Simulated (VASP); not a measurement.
# FeO (R-3m) in VASP: notebook, part 2 of 2

VASP 6.6.1. The steps go on from the part before.

## (3) Single point, PBEsol+U, collinear spin, ferromagnetic start

INCAR

```
PREC = Accurate ; ENCUT = 600
EDIFF = 1E-6 ; ISMEAR = 0
SIGMA = 0.05 ; LREAL = False
LASPH = True ; NELM = 200
ALGO = Normal ; ISIF = 2
LWAVE = False ; LCHARG = False
ISPIN = 2 ; MAGMOM = 3.64 -0.01
LORBIT = 11 ; NUPDOWN = 3.6
LMAXMIX = 4 ; LDAU = True
LDAUTYPE = 2 ; LDAUL = 2 -1
LDAUU = 7 0 ; LDAUJ = 0 0
LDAUPRINT = 1 ; GGA = PS
NBANDS = 18 ; GGA_COMPAT = False
```

KPOINTS

```
regular mesh
0
Gamma
  8 8 8
```

POSCAR

```
FeO
1.0
    1.5176821100      0.8762341800      2.5157945800
   -1.5176821100      0.8762341800      2.5157945800
    0.0000000000     -1.7524683500      2.5157945800
Fe O
1 1
Direct
    0.0000000000      0.0000000000      0.0000000000
    0.5000000000      0.5000000000      0.5000000000
```

Potentials or basis: VASP PAW PBE potentials, release 64 (Fe, O).

On the command line:

```console
> cat potpaw_PBE.64/Fe/POTCAR potpaw_PBE.64/O/POTCAR > POTCAR
> mpirun -np 1 vasp_std > vasp.out
```

OUTCAR:

```text
PREC = Accurate
   ENCUT = 600
   EDIFF = 1E-6
   ISMEAR = 0
   LREAL = False
   LASPH = True
   NELM = 200
   ISIF = 2
   ISPIN = 2
   LORBIT = 11
   NUPDOWN = 3.6
   GGA = PS

 ion  position               nearest neighbor table
   1  0.000  0.000  0.000-   2 2.16   2 2.16   2 2.16   2 2.16   2 2.16   2 2.16
   2  0.500  0.500  0.500-   1 2.16   1 2.16   1 2.16   1 2.16   1 2.16   1 2.16

  LATTYP: Found a trigonal (rhomboedric) cell.
 ALAT       =     3.0660019070
 COS(alpha) =     0.5099427872

  Lattice vectors:

 A1 = (   1.5176821100,   0.8762341800,   2.5157945800)
 A2 = (  -1.5176821100,   0.8762341800,   2.5157945800)
[... 1259 lines left out ...]

 VOLUME and BASIS-vectors are now :
 -----------------------------------------------------------------------------
  energy-cutoff  :      600.00
  volume of cell :       20.07
      direct lattice vectors                 reciprocal lattice vectors
     1.517682110  0.876234180  2.515794580     0.329449755  0.190207905  0.132496244
    -1.517682110  0.876234180  2.515794580    -0.329449755  0.190207905  0.132496244
     0.000000000 -1.752468350  2.515794580     0.000000000 -0.380415809  0.132496245

 POSITION                                       TOTAL-FORCE (eV/Angst)
 -----------------------------------------------------------------------------------
      0.00000      0.00000      0.00000         0.000000     -0.000000      0.000000
      0.00000      0.00000      3.77369         0.000000      0.000000     -0.000000
 -----------------------------------------------------------------------------------
    total drift:                               -0.000000      0.000000     -0.000000

  FREE ENERGIE OF THE ION-ELECTRON SYSTEM (eV)
  ---------------------------------------------------
  free  energy   TOTEN  =       -12.4175378231 eV

  energy  without entropy=      -12.4146278606  energy(sigma->0) =      -12.41608284

 total charge

# of ion       s       p       d       tot
------------------------------------------
    1        0.290   0.361   6.215   6.866
    2        1.548   3.418   0.000   4.966
--------------------------------------------------
tot          1.838   3.779   6.215  11.832

 magnetization (x)

# of ion       s       p       d       tot
------------------------------------------
    1        0.028   0.023   3.630   3.680
    2        0.013  -0.029   0.000  -0.016
--------------------------------------------------
tot          0.041  -0.006   3.630   3.664
```

stdout:

```text
POSCAR found type information on POSCAR FeO
 POSCAR found :  2 types and       2 ions
 scaLAPACK will be used
 -----------------------------------------------------------------------------
|                                                                             |
|                                                                             |
|     You enforced a specific xc type in the INCAR file but a different       |
|     I HOPE YOU KNOW WHAT YOU ARE DOING!                                     |
|                                                                             |
 -----------------------------------------------------------------------------

 LDA part: xc-table for (Slater+PW92), standard interpolation
 POSCAR, INCAR and KPOINTS ok, starting setup
 FFT: planning ... GRIDC
 FFT: planning ... GRID_SOFT
 FFT: planning ... GRID
 WAVECAR not read
 entering main loop
```

Run time: 44 s. Hardware: 1 thread of Intel Xeon 8481C, shared host; peak memory 0.18 GiB.

Results:

```yaml
Free_energy: -12.4175 eV
Pressure: -7.8 GPa
Net_moment: 3.60 μB per cell
Site_moments: Fe +3.68; O -0.02 μB
Valence_electrons_inside_the_program's_atomic_spheres: Fe 6.87; O 4.97
```

Stress tensor (GPa, compression positive):
```
-6.89  0.00  0.00
 0.00 -6.89  0.00
 0.00  0.00 -9.69
```

Eigenvalues of the final occupation matrices:
| site | spin | trace | eigenvalues |
| --- | --- | --- | --- |
| site 1 d | 1 | 4.94 | 0.98 0.98 0.98 1.00 1.00 |
| site 1 d | 2 | 1.30 | 0.03 0.07 0.07 0.56 0.56 |

Caveat: the cell stands under tension; the PAW data sets were made with another functional, which shifts forces and pressure a little; the total moment is fixed, so each spin has its own Fermi level and the state may be an excited one; a cell with one magnetic atom can't hold antiferromagnetic order, which such compounds often take. The state reached can hang on the start; a lower one may exist.

## (4) Single point, PBEsol+U, collinear spin, ferromagnetic start

INCAR

```
SYSTEM = FeO
PREC     = Accurate       ! precision mode
ENCUT    = 600            ! plane-wave cutoff, eV
EDIFF    = 1E-6           ! SCF threshold, eV
ISMEAR   = 0              ! smearing method
SIGMA    = 0.05           ! smearing width, eV
LREAL    = .FALSE.        ! projectors in reciprocal space
LASPH    = .TRUE.         ! aspherical terms in the spheres
NELM     = 200            ! most SCF steps
ALGO     = Normal         ! electronic algorithm
ISIF     = 2              ! what is computed and relaxed
LWAVE    = .FALSE.        ! write WAVECAR
LCHARG   = .FALSE.        ! write CHGCAR
ISPIN    = 2              ! spin polarisation
MAGMOM   = 4 0            ! initial moments
LORBIT   = 11             ! projections on sites
LMAXMIX  = 4              ! l up to which the mixer works
LDAU     = .TRUE.         ! DFT+U
LDAUTYPE = 2            
LDAUL    = 2 -1           ! shell
LDAUU    = 7 0            ! U, eV
LDAUJ    = 0 0          
LDAUPRINT= 1            
GGA      = PS             ! functional
NBANDS   = 18             ! bands
GGA_COMPAT= .FALSE.
```

KPOINTS

```
regular mesh
0
G
  8 8 8
  0 0 0
```

POSCAR is that of step 3.

Potentials or basis: VASP PAW PBE potentials, release 64 (Fe, O).

On the command line:

```console
> cat potpaw_PBE.64/Fe/POTCAR potpaw_PBE.64/O/POTCAR > POTCAR
> mpirun -np 1 vasp_std > vasp.out
```

OUTCAR:

```text
SYSTEM = FeO
   PREC = Accurate
   ENCUT = 600
   EDIFF = 1E-6
   ISMEAR = 0
   LREAL = .FALSE.
   LASPH = .TRUE.
   NELM = 200
   ISIF = 2
   ISPIN = 2
   LORBIT = 11
   GGA = PS

 ion  position               nearest neighbor table
   1  0.000  0.000  0.000-   2 2.16   2 2.16   2 2.16   2 2.16   2 2.16   2 2.16
   2  0.500  0.500  0.500-   1 2.16   1 2.16   1 2.16   1 2.16   1 2.16   1 2.16

  LATTYP: Found a trigonal (rhomboedric) cell.
 ALAT       =     3.0660019070
 COS(alpha) =     0.5099427872

  Lattice vectors:

 A1 = (   1.5176821100,   0.8762341800,   2.5157945800)
 A2 = (  -1.5176821100,   0.8762341800,   2.5157945800)
 A3 = (   0.0000000000,  -1.7524683500,   2.5157945800)

Analysis of symmetry for initial positions (statically):
=====================================================================
 Subroutine PRICEL returns:
 Original cell was already a primitive cell.

 Routine SETGRP: Setting up the symmetry group for a
 trigonal (rhombohedral) supercell.

 Subroutine GETGRP returns: Found 12 space group operations
 (whereof 12 operations were pure point group operations)
[... 1234 lines left out ...]
     18      34.6496      0.00000

 [... further k-points ...]

------------------------ aborting loop because EDIFF is reached ----------------------------------------

  FORCE on cell =-STRESS in cart. coord.  units (eV):
  Direction    XX          YY          ZZ          XY          YZ          ZX
  --------------------------------------------------------------------------------------
  -------------------------------------------------------------------------------------
  Total       -1.2712416     -1.2712416     -1.4337375      0.0000000     -0.0000000      0.0000000
  in kB     -101.4638278   -101.4638283   -114.4334020      0.0000000     -0.0000002      0.0000000
  external PRESSURE =    -105.7870193 kB  Pullay stress =       0.0000000 kB

 VOLUME and BASIS-vectors are now :
 -----------------------------------------------------------------------------
  energy-cutoff  :      600.00
  volume of cell :       20.07
      direct lattice vectors                 reciprocal lattice vectors
     1.517682110  0.876234180  2.515794580     0.329449755  0.190207905  0.132496244
    -1.517682110  0.876234180  2.515794580    -0.329449755  0.190207905  0.132496244
     0.000000000 -1.752468350  2.515794580     0.000000000 -0.380415809  0.132496245

 POSITION                                       TOTAL-FORCE (eV/Angst)
 -----------------------------------------------------------------------------------
      0.00000      0.00000      0.00000         0.000000      0.000000      0.000000
      0.00000      0.00000      3.77369        -0.000000     -0.000000      0.000000
 -----------------------------------------------------------------------------------
    total drift:                               -0.000000      0.000000     -0.000000

  FREE ENERGIE OF THE ION-ELECTRON SYSTEM (eV)
  ---------------------------------------------------
  free  energy   TOTEN  =       -12.5879687675 eV

  energy  without entropy=      -12.5865981315  energy(sigma->0) =      -12.58728345

 total charge

# of ion       s       p       d       tot
------------------------------------------
    1        0.301   0.376   6.092   6.769
    2        1.542   3.447   0.000   4.989
--------------------------------------------------
tot          1.843   3.823   6.092  11.758

 magnetization (x)

# of ion       s       p       d       tot
------------------------------------------
    1        0.024   0.019   3.916   3.959
    2        0.015   0.122   0.000   0.136
--------------------------------------------------
tot          0.039   0.141   3.916   4.096
```

OSZICAR:

```text
N       E                     dE             d eps       ncg     rms          rms(c)
DAV:   1     0.827834031158E+02    0.82783E+02   -0.78871E+03  4994   0.106E+03
[... 12 lines left out ...]
DAV:  14    -0.125889767984E+02    0.21341E-03   -0.11408E-03  5340   0.600E-01    0.176E-01
DAV:  15    -0.125883160357E+02    0.66076E-03   -0.24546E-03  5518   0.171E-01    0.101E-01
DAV:  16    -0.125879719939E+02    0.34404E-03   -0.36822E-03  5354   0.160E-01    0.254E-02
DAV:  17    -0.125879741460E+02   -0.21521E-05   -0.39089E-04  6190   0.524E-02    0.138E-02
DAV:  18    -0.125879724498E+02    0.16962E-05   -0.62987E-06  5090   0.223E-02    0.101E-02
DAV:  19    -0.125879694077E+02    0.30420E-05   -0.19429E-05  4612   0.261E-02    0.463E-03
DAV:  20    -0.125879687675E+02    0.64020E-06   -0.53638E-06  3504   0.668E-03
   1 F= -.12587969E+02 E0= -.12587283E+02  d E =-.137064E-02  mag=     4.0039
```

stdout:

```text
POSCAR found type information on POSCAR FeO
 POSCAR found :  2 types and       2 ions
 scaLAPACK will be used
 -----------------------------------------------------------------------------
|                                                                             |
|                                                                             |
|     You enforced a specific xc type in the INCAR file but a different       |
|     I HOPE YOU KNOW WHAT YOU ARE DOING!                                     |
|                                                                             |
 -----------------------------------------------------------------------------

 LDA part: xc-table for (Slater+PW92), standard interpolation
 POSCAR, INCAR and KPOINTS ok, starting setup
 FFT: planning ... GRIDC
 FFT: planning ... GRID_SOFT
 FFT: planning ... GRID
 WAVECAR not read
 entering main loop
```

Wall time 47 s (1 thread of Intel Xeon 8481C, shared host); peak memory 0.18 GiB.

What came out:

* Free energy: -12.5880 eV
* Pressure: -10.6 GPa
* Band gap on the k mesh: zero (filled and empty bands overlap)
* Net moment: 4.00 μB per cell
* Site moments: Fe +3.96; O +0.14 μB
* Valence electrons inside the program's atomic spheres: Fe 6.77; O 4.99

Stress tensor (GPa, compression positive):
```
-10.15   0.00   0.00
  0.00 -10.15   0.00
  0.00   0.00 -11.44
```

Eigenvalues of the final occupation matrices:
| site | spin | trace | eigenvalues |
| --- | --- | --- | --- |
| site 1 d | 1 | 5.02 | 0.98 0.98 0.98 1.04 1.04 |
| site 1 d | 2 | 1.10 | 0.09 0.09 0.31 0.31 0.31 |

Caveat: the cell stands under tension; the PAW data sets were made with another functional, which shifts forces and pressure a little; a cell with one magnetic atom can't hold antiferromagnetic order, which such compounds often take.

## (5) Single point, PBEsol+U, collinear spin, ferrimagnetic start

INCAR

```
PREC = Accurate
ENCUT = 600
EDIFF = 1E-6
ISMEAR = 0
SIGMA = 0.05
LREAL = F
LASPH = T
NELM = 200
ALGO = Normal
ISIF = 2
LWAVE = F
LCHARG = F
ISPIN = 2
MAGMOM = 2.07 -0.31
LORBIT = 11
LMAXMIX = 4
LDAU = T
LDAUTYPE = 2
LDAUL = 2 -1
LDAUU = 7 0
LDAUJ = 0 0
LDAUPRINT = 1
GGA = PS
NBANDS = 18
GGA_COMPAT = F
```

KPOINTS

```
regular mesh
0
Gamma
  8 8 8
```

POSCAR is that of step 4.

On the command line:

```console
> cat potpaw_PBE.64/Fe/POTCAR potpaw_PBE.64/O/POTCAR > POTCAR
> mpirun -np 1 vasp_std > vasp.out
```

Run time: 52 s. Hardware: 1 thread of Intel Xeon 8481C, shared host; peak memory 0.18 GiB.

The run converged. Its results:

| Quantity | Value |
| --- | --- |
| Free energy | -12.8233 eV |
| Pressure | -7.6 GPa |
| Band gap on the k mesh | zero (filled and empty bands overlap) |
| Net moment | 4.00 μB per cell |
| Site moments | Fe +3.93; O +0.13 μB |
| Valence electrons inside the program's atomic spheres | Fe 6.80; O 4.99 |

Stress tensor (GPa, compression positive):
```
-6.53  0.00  0.00
 0.00 -6.53  0.00
 0.00  0.00 -9.76
```

Levels at points of the mesh, in eV from the Fermi level:
Spin up:
```tsv
k point	band 7	band 8	band 9	band 10	band 11	band 12
(0.00, 0.00, 0.00)	-3.75	-3.65	-3.65	-0.14	13.59	14.18
(0.50, 0.00, 0.00)	-5.20	-2.08	-2.07	3.74	8.18	11.86
(0.50, 0.50, 0.00)	-6.44	-4.97	-4.85	4.80	8.25	8.61
(0.50, 0.50, 0.50)	-5.63	-2.06	-2.06	3.79	7.99	12.34
```
Spin down:
| k point | band 3 | band 4 | band 5 | band 6 | band 7 | band 8 |
| --- | --- | --- | --- | --- | --- | --- |
| (0.00, 0.00, 0.00) | -3.35 | -3.35 | -0.94 | -0.94 | 0.61 | 1.93 |
| (0.50, 0.00, 0.00) | -4.83 | -4.68 | 0.32 | 0.42 | 3.27 | 4.22 |
| (0.50, 0.50, 0.00) | -4.62 | -4.52 | -1.86 | 0.45 | 2.90 | 3.22 |
| (0.50, 0.50, 0.50) | -4.58 | -4.58 | 0.10 | 0.10 | 3.09 | 4.32 |

Eigenvalues of the final occupation matrices:
| site | spin | trace | eigenvalues |
| --- | --- | --- | --- |
| site 1 d | 1 | 5.02 | 0.98 0.98 0.98 1.04 1.04 |
| site 1 d | 2 | 1.13 | 0.04 0.08 0.08 0.46 0.46 |

Caveat: the cell stands under tension; the PAW data sets were made with another functional, which shifts forces and pressure a little; a cell with one magnetic atom can't hold antiferromagnetic order, which such compounds often take.

## (6) Single point, PBEsol+U, collinear spin, ferromagnetic start

INCAR

```
SYSTEM = FeO
PREC = Accurate
ENCUT = 600
EDIFF = 1E-6
ISMEAR = 0
SIGMA = 0.05
LREAL = .FALSE.
LASPH = .TRUE.
NELM = 200
ALGO = Normal
ISIF = 2
LWAVE = .FALSE.
LCHARG = .TRUE.
ISPIN = 2
MAGMOM = 2 0
LORBIT = 11
NUPDOWN = 2.0
LMAXMIX = 4
LDAU = .TRUE.
LDAUTYPE = 2
LDAUL = 2 -1
LDAUU = 7 0
LDAUJ = 0 0
LDAUPRINT = 1
GGA = PS
LELF = .TRUE.
LVHAR = .TRUE.
NBANDS = 18
GGA_COMPAT = .FALSE.
```

KPOINTS

```
Automatic mesh
0
G
  8 8 8
  0 0 0
```

POSCAR is that of step 5.

Potentials or basis: VASP PAW PBE potentials, release 64 (Fe, O).

On the command line:

```console
> cat potpaw_PBE.64/Fe/POTCAR potpaw_PBE.64/O/POTCAR > POTCAR
> mpirun -np 1 vasp_std > vasp.out
```

Run time: 39 s. Hardware: 1 thread of Intel Xeon 8481C, shared host; peak memory 0.18 GiB.

It converged, with:

| Quantity | Value |
| --- | --- |
| Free energy | -11.6992 eV |
| Pressure | -13.4 GPa |
| Net moment | 2.00 μB per cell |
| Site moments | Fe +2.27; O -0.27 μB |
| Valence electrons inside the program's atomic spheres | Fe 7.00; O 4.93 |

Stress tensor (GPa, compression positive):
```
-11.91   0.00   0.00
  0.00 -11.91   0.00
  0.00   0.00 -16.26
```

Eigenvalues of the final occupation matrices:
```csv
site,spin,trace,eigenvalues
site 1 d,1,4.33,0.70 0.70 0.98 0.98 0.98
site 1 d,2,2.10,0.02 0.06 0.06 0.97 0.97
```

Caveat: the cell stands under tension; the PAW data sets were made with another functional, which shifts forces and pressure a little; the total moment is fixed, so each spin has its own Fermi level and the state may be an excited one; a cell with one magnetic atom can't hold antiferromagnetic order, which such compounds often take. The state reached can hang on the start; a lower one may exist.

## (7) The runs side by side

| spin | fixed moment (μB) | gap on the mesh (eV) | pressure (GPa) | moment (μB) |
| --- | --- | --- | --- | --- |
| collinear, ferromagnetic start | - | none | -10.6 | 4.00 |
| collinear, ferromagnetic start | 3.6 | - | -7.8 | 3.60 |
| collinear, ferrimagnetic start | - | none | -7.6 | 4.00 |
| collinear, ferromagnetic start | 2.0 | - | -13.4 | 2.00 |

Alike in all rows: task single point; level PBEsol+U; potentials or basis VASP PAW PBE potentials, release 64 (Fe, O); Fe d U = 7.0 eV; cell as given; k mesh 8 × 8 × 8; cutoff (eV) 600; smearing gaussian 0.05 eV.

Caveats: the cell stands under tension; the PAW data sets were made with another functional, which shifts forces and pressure a little; a cell with one magnetic atom can't hold antiferromagnetic order, which such compounds often take; the total moment is fixed, so each spin has its own Fermi level and the state may be an excited one (at least some runs).

Total energies depend on the potentials used, so only differences within one code and one set of settings carry meaning.
